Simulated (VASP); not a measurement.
# In4Sb3As (Amm2) in VASP: single point with r2SCAN

Aim: the single point of In4Sb3As with r2SCAN.

Program: VASP 6.6.1. These are calculated values, not measurements. Logs are shortened: lines on timing, memory, paths and dates and some standing lists are left out, and cuts for length are marked.

### 1 The cell of the first run

Symmetry: Amm2, No. 38, orthorhombic system. Conventional cell: a = 4.562 Å, b = 9.125 Å, c = 12.883 Å, α = 90.00°, β = 90.00°, γ = 90.00°. As (site symmetry mm2) has 4 In at 2.69 to 2.73 Å within 3.5 Å. Sb (site symmetry m) has 4 In at 2.80 to 2.85 Å within 3.7 Å. Sb (site symmetry mm2) has 4 In at 2.80 to 2.83 Å within 3.7 Å. In (site symmetry mm2) has 2 As at 2.73 Å and 2 Sb at 2.85 Å within 3.6 Å. In (site symmetry m) has 1 As at 2.69 Å and 3 Sb at 2.83 Å within 3.5 Å. In (site symmetry mm2) has 4 Sb at 2.80 Å within 3.7 Å.

### 2 Single point, r2SCAN

Input file POSCAR:

```
In4Sb3As
1.0
    4.5618067284      0.0000000000      0.0000000000
    0.0000000000      4.5625447532      6.4416763200
    0.0000000000     -4.5625447532      6.4416763200
As Sb In
1 3 4
Direct
    0.0000000000     -0.0005325659     -0.0005325659
    0.5000000000     -0.0006982525      0.5005264521
    0.5000000000      0.5005264521     -0.0006982525
    0.0000000000      0.5011075802      0.5011075802
    0.5000000000      0.8834198944      0.8834198944
    0.0000000000      0.8809525029      0.3604529267
    0.0000000000      0.3604529267      0.8809525029
    0.5000000000      0.3747714621      0.3747714621
```

Input file INCAR.step1:

```
PREC     = Accurate       # precision mode
ENCUT    = 520            # plane-wave cutoff, eV
ISMEAR   = -1             # smearing method
SIGMA    = 0.02           # smearing width, eV
LREAL    = False          # projectors in reciprocal space
LASPH    = True           # aspherical terms in the spheres
NELM     = 100            # most SCF steps
NBANDS   = 46             # bands
GGA      = PE             # functional
ALGO     = Normal         # electronic algorithm
EDIFF    = 1E-4           # SCF threshold, eV
LWAVE    = True           # write WAVECAR
LCHARG   = False          # write CHGCAR
```

Input file INCAR.step2:

```
PREC     = Accurate       # precision mode
ENCUT    = 520            # plane-wave cutoff, eV
EDIFF    = 1E-6           # SCF threshold, eV
ISMEAR   = -1             # smearing method
SIGMA    = 0.02           # smearing width, eV
LREAL    = False          # projectors in reciprocal space
LASPH    = True           # aspherical terms in the spheres
NELM     = 100            # most SCF steps
ALGO     = Normal         # electronic algorithm
ISIF     = 2              # what is computed and relaxed
LWAVE    = False          # write WAVECAR
LCHARG   = True           # write CHGCAR
METAGGA  = R2SCAN         # meta-GGA
LMIXTAU  = True         
LELF     = True           # ELF
LVHAR    = True         
NBANDS   = 46             # bands
ISTART   = 1
```

Input file KPOINTS:

```
regular mesh
0
Gamma
  6 4 4
```

Potentials or basis: VASP PAW PBE potentials, release 64 (As, Sb, In_d).

Launch:

```console
> cat potpaw_PBE.64/As/POTCAR potpaw_PBE.64/Sb/POTCAR potpaw_PBE.64/In_d/POTCAR > POTCAR
> cp INCAR.step1 INCAR
> mpirun -np 1 vasp_std > vasp.out
> cp INCAR.step2 INCAR
> mpirun -np 1 vasp_std > vasp.out
```

OUTCAR:

```text
PREC = Accurate
   ENCUT = 520
   EDIFF = 1E-6
   ISMEAR = -1
   LREAL = False
   LASPH = True
   NELM = 100
   ISIF = 2
   METAGGA = R2SCAN
   ISTART = 1

 ion  position               nearest neighbor table
   1  0.000  0.999  0.999-   6 2.69   7 2.69   5 2.73   5 2.73
   2  0.500  0.999  0.501-   8 2.80   6 2.83   6 2.83   5 2.85
   3  0.500  0.501  0.999-   8 2.80   7 2.83   7 2.83   5 2.85
   4  0.000  0.501  0.501-   8 2.80   8 2.80   6 2.83   7 2.83
   5  0.500  0.883  0.883-   1 2.73   1 2.73   3 2.85   2 2.85
   6  0.000  0.881  0.360-   1 2.69   2 2.83   2 2.83   4 2.83
   7  0.000  0.360  0.881-   1 2.69   3 2.83   3 2.83   4 2.83
   8  0.500  0.375  0.375-   2 2.80   3 2.80   4 2.80   4 2.80

  LATTYP: Found a base centered orthorhombic cell.
 ALAT       =     9.1250895064
 B/A-ratio  =     1.4118604131
 C/A-ratio  =     0.4999191214

  Lattice vectors:

 A1 = (   0.0000000000,   4.5625447532,  -6.4416763200)
 A2 = (   0.0000000000,   4.5625447532,   6.4416763200)
 A3 = (   4.5618067284,   0.0000000000,   0.0000000000)

Analysis of symmetry for initial positions (statically):
=====================================================================
 Subroutine PRICEL returns:
 Original cell was already a primitive cell.

 Routine SETGRP: Setting up the symmetry group for a
 base centered orthorhombic supercell.

 Subroutine GETGRP returns: Found  4 space group operations
 (whereof  4 operations were pure point group operations)
 out of a pool of  8 trial point group operations.

The static configuration has the point symmetry C_2v.

Analysis of symmetry for dynamics (positions and initial velocities):
=====================================================================
 Subroutine PRICEL returns:
 Original cell was already a primitive cell.

 Routine SETGRP: Setting up the symmetry group for a
 base centered orthorhombic supercell.

 Subroutine GETGRP returns: Found  4 space group operations
 (whereof  4 operations were pure point group operations)
 out of a pool of  8 trial point group operations.

The dynamic configuration has the point symmetry C_2v.

 Subroutine INISYM returns: Found  4 space group operations
 (whereof  4 operations are pure point group operations),
 and found     1 'primitive' translations

----------------------------------------------------------------------------------------

                                     Primitive cell

  volume of cell :     268.1470

  direct lattice vectors                    reciprocal lattice vectors
     4.561806728  0.000000000  0.000000000     0.219211391  0.000000000  0.000000000
     0.000000000  4.562544753  6.441676320     0.000000000  0.109587966  0.077619547
     0.000000000 -4.562544753  6.441676320     0.000000000 -0.109587966  0.077619547

  length of vectors
     4.561806728  7.893795566  7.893795566     0.219211391  0.134291908  0.134291908

  position of ions in fractional coordinates (direct lattice)
     0.000000000  0.999467434  0.999467434
     0.500000000  0.999301747  0.500526452
     0.500000000  0.500526452  0.999301747
     0.000000000  0.501107580  0.501107580
     0.500000000  0.883419894  0.883419894
     0.000000000  0.880952503  0.360452927
     0.000000000  0.360452927  0.880952503
     0.500000000  0.374771462  0.374771462

  ion indices of the primitive-cell ions
   primitive index   ion index
                 1           1
                 2           2
                 3           3
                 4           4
                 5           5
                 6           6
                 7           7
                 8           8

----------------------------------------------------------------------------------------

 KPOINTS: regular mesh

Automatic generation of k-mesh.
 Grid dimensions read from file:
 generate k-points for:    6    4    4

 Generating k-lattice:

  Cartesian coordinates                     Fractional coordinates (reciprocal lattice)
     0.036535232  0.000000000  0.000000000     0.166666667  0.000000000  0.000000000
     0.000000000  0.027396992  0.019404887     0.000000000  0.250000000  0.000000000
     0.000000000 -0.027396992  0.019404887     0.000000000  0.000000000  0.250000000

  Length of vectors
     0.036535232  0.033572977  0.033572977

  Shift w.r.t. Gamma in fractional coordinates (k-lattice)
     0.000000000  0.000000000  0.000000000

 Subroutine IBZKPT returns following result:
 ===========================================

 Found     28 irreducible k-points:

 Following reciprocal coordinates:
            Coordinates               Weight
  0.000000  0.000000  0.000000      1.000000
  0.166667  0.000000  0.000000      2.000000
  0.333333  0.000000  0.000000      2.000000
  0.500000  0.000000  0.000000      1.000000
  0.000000  0.250000  0.000000      4.000000
  0.166667  0.250000  0.000000      8.000000
[... 16 lines left out ...]
  0.333333 -0.250000  0.250000      4.000000
  0.500000 -0.250000  0.250000      2.000000
 [... further k-points ...]
   k-points           NKPTS =     28   k-points in BZ     NKDIM =     28   number of bands    NBANDS=     46
   number of dos      NEDOS =    301   number of ions     NIONS =      8
   total plane-waves  NPLWV = 129600
   dimension x,y,z NGX =    36 NGY =   60 NGZ =   60
   dimension x,y,z NGXF=    72 NGYF=  120 NGZF=  120
   ions per type =               1   3   4
   NGX,Y,Z   is equivalent  to a cutoff of  13.12, 12.64, 12.64 a.u.
   NGXF,Y,Z  is equivalent  to a cutoff of  26.24, 25.27, 25.27 a.u.
 SYSTEM =  unknown system
   PREC   = accura    normal or accurate (medium, high low for compatibility)
   ISTART =      1    job   : 0-new  1-cont  2-samecut
   ICHARG =      0    charge: 1-file 2-atom 10-const
   ISPIN  =      1    spin polarized calculation?
   LNONCOLLINEAR =      F non collinear calculations
   LSORBIT =      F    spin-orbit coupling
   LASPH  =      T    aspherical Exc in radial PAW
   ENCUT  =  520.0 eV  38.22 Ry    6.18 a.u.   8.48 14.68 14.68*2*pi/ulx,y,z
   NELM   =    100;   NELMIN=  2; NELMDL=  0     # of ELM steps
   EDIFF  = 0.1E-05   stopping-criterion for ELM
   LREAL  =      F    real-space projection
   EDIFFG = 0.1E-04   stopping-criterion for IOM
   NSW    =      0    number of steps for IOM
   IBRION =     -1    ionic relax: 0-MD 1-quasi-New 2-CG
   NFREE  =      0    steps in history (QN), initial steepest desc. (CG)
   ISIF   =      2    stress and relaxation
   ISYM   =      2    0-nonsym 1-usesym 2-fastsym
   POTIM  = 0.5000    time-step for ionic-motion
   TEBEG  =    0.0;   TEEND  =   0.0 temperature during run
   PSTRESS=    0.0 pullay stress
   NELECT =      72.0000    total number of electrons
   NUPDOWN=      -1.0000    fix difference up-down
   EMIN   =  10.00;   EMAX   =-10.00  energy-range for DOS
   EFERMI =   0.00;   METHOD = LEGACY
   ISMEAR =    -1;   SIGMA  =   0.02  broadening in eV -4-tet -1-fermi 0-gaus
   EFERMI_NEDOS =   21; number of points for ismear=-14 and -15
   IALGO  =     38    algorithm
   IMIX   =      4    mixing-type and parameters
     AMIX     =   0.40;   BMIX     =  1.00
     AMIX_MAG =   1.60;   BMIX_MAG =  1.00
  volume/ion in A,a.u.               =      33.52       226.19
  Fermi-wavevector in a.u.,A,eV,Ry     =   1.056156  1.995845 15.176826  1.115465
  Thomas-Fermi vector in A             =   2.191381
   LORBIT       =      0    0 simple, 1 ext, 2 COOP (PROOUT), +10 PAW based schemes
   METAGGA = R2SCAN    functional components
   LHFCALC =     F    Hartree Fock is set to
   AEXX    =    0.0000 exact exchange contribution
   IVDW    =     0    specifies the selected vdW correction
   LEPSILON=     F    determine dielectric tensor
   LRPA    =     F    only Hartree local field effects (RPA)
 non-spin polarized calculation
  energy-cutoff  :      520.00
  volume of cell :      268.15
 maximum number of plane-waves:      7249
 NGX is ok and might be reduce to    36
   NGX = 17   NGY = 29   NGZ = 29

 number of electron      72.0000024 magnetization

 Free energy of the ion-electron system (eV)
  ---------------------------------------------------
  ext. energy  EPLUGINS =         0.00000000
  ---------------------------------------------------
  free energy    TOTEN  =      -184.19169714 eV

  energy without entropy =     -184.19105875  energy(sigma->0) =     -184.19137795

 E-fermi :   4.5074     XC(G=0):  -9.1834

 val. band max:        4.4922377139   @ k =   0.0000   0.0000   0.0000
 cond. band min:       4.5170384758   @ k =   0.0000   0.0000   0.0000
 fundamental gap:      0.0248007619
 Fermi energy:         4.5073742783

 k-point     1 :       0.0000    0.0000    0.0000
  band No.  band energies     occupation
      1     -10.7194      2.00000
      2     -10.6746      2.00000
      3     -10.6315      2.00000
      4     -10.5952      2.00000
      5     -10.5790      2.00000
      6     -10.5706      2.00000
[... 38 lines left out ...]
     45       8.6614      0.00000
     46       8.6876      0.00000

 k-point     2 :       0.1667    0.0000    0.0000
  band No.  band energies     occupation
      1     -10.7183      2.00000
      2     -10.6744      2.00000
      3     -10.6397      2.00000
      4     -10.5902      2.00000
      5     -10.5744      2.00000
      6     -10.5685      2.00000
[... 38 lines left out ...]
     45       8.4361      0.00000
     46       8.6510      0.00000

 k-point     3 :       0.3333    0.0000    0.0000
  band No.  band energies     occupation
      1     -10.7226      2.00000
      2     -10.6744      2.00000
      3     -10.6452      2.00000
      4     -10.5819      2.00000
      5     -10.5724      2.00000
      6     -10.5675      2.00000
[... 1018 lines left out ...]
     45       9.3530      0.00000
     46       9.5546      0.00000

 k-point    24 :       0.5000   -0.2500    0.2500
  band No.  band energies     occupation
      1     -10.7292      2.00000
      2     -10.6788      2.00000
      3     -10.6427      2.00000
      4     -10.5823      2.00000
      5     -10.5798      2.00000
      6     -10.5653      2.00000
[... 38 lines left out ...]
     45       9.6036      0.00000
     46       9.9722      0.00000

 [... further k-points ...]

------------------------ aborting loop because EDIFF is reached ----------------------------------------

  FORCE on cell =-STRESS in cart. coord.  units (eV):
  Direction    XX          YY          ZZ          XY          YZ          ZX
  --------------------------------------------------------------------------------------
  -------------------------------------------------------------------------------------
  Total       -0.0099199     -0.0017589     -0.0039922      0.0000000      0.0000000      0.0000000
  in kB       -0.0592713     -0.0105096     -0.0238536      0.0000000      0.0000000      0.0000000
  external PRESSURE =      -0.0312115 kB  Pullay stress =       0.0000000 kB

 VOLUME and BASIS-vectors are now :
 -----------------------------------------------------------------------------
  energy-cutoff  :      520.00
  volume of cell :      268.15
      direct lattice vectors                 reciprocal lattice vectors
     4.561806728  0.000000000  0.000000000     0.219211391  0.000000000  0.000000000
     0.000000000  4.562544753  6.441676320     0.000000000  0.109587966  0.077619547
     0.000000000 -4.562544753  6.441676320     0.000000000 -0.109587966  0.077619547

 POSITION                                       TOTAL-FORCE (eV/Angst)
 -----------------------------------------------------------------------------------
      0.00000      0.00000     12.87649         0.000000      0.000000      0.000799
      2.28090      2.27568      9.66141         0.000000      0.001569      0.000328
      2.28090     -2.27568      9.66141         0.000000     -0.001569      0.000328
      0.00000      0.00000      6.45595         0.000000      0.000000     -0.000944
      2.28090      0.00000     11.38141         0.000000      0.000000      0.000323
      0.00000      2.37480      7.99673         0.000000      0.002013     -0.000216
      0.00000     -2.37480      7.99673         0.000000     -0.002013     -0.000216
      2.28090      0.00000      4.82831         0.000000      0.000000     -0.000402
 -----------------------------------------------------------------------------------
    total drift:                                0.000000      0.000000     -0.000031

  FREE ENERGIE OF THE ION-ELECTRON SYSTEM (eV)
  ---------------------------------------------------
  free  energy   TOTEN  =      -184.1916971413 eV

  energy  without entropy=     -184.1910587519  energy(sigma->0) =     -184.19137795
```

Run time: 12 min. Hardware: 1 thread of Intel Xeon Platinum 8488C (Sapphire Rapids), shared host; peak memory 0.58 GiB.

What came out:

* Free energy: -184.1917 eV
* Pressure: 0.0 GPa
* Band gap on the k mesh: 0.02 eV

Forces in eV/Å, atoms in the order of the input:
```
As   0.000  0.000  0.001
Sb   0.000  0.002  0.000
Sb   0.000 -0.002  0.000
Sb   0.000  0.000 -0.001
In   0.000  0.000  0.000
In   0.000  0.002  0.000
In   0.000 -0.002  0.000
In   0.000  0.000  0.000
```

Caveat: semilocal functionals underestimate gaps, and a narrow one can read as zero; the PAW data sets were made with another functional, which shifts forces and pressure a little; spin-orbit coupling is left out, which moves the levels of the heavy elements.
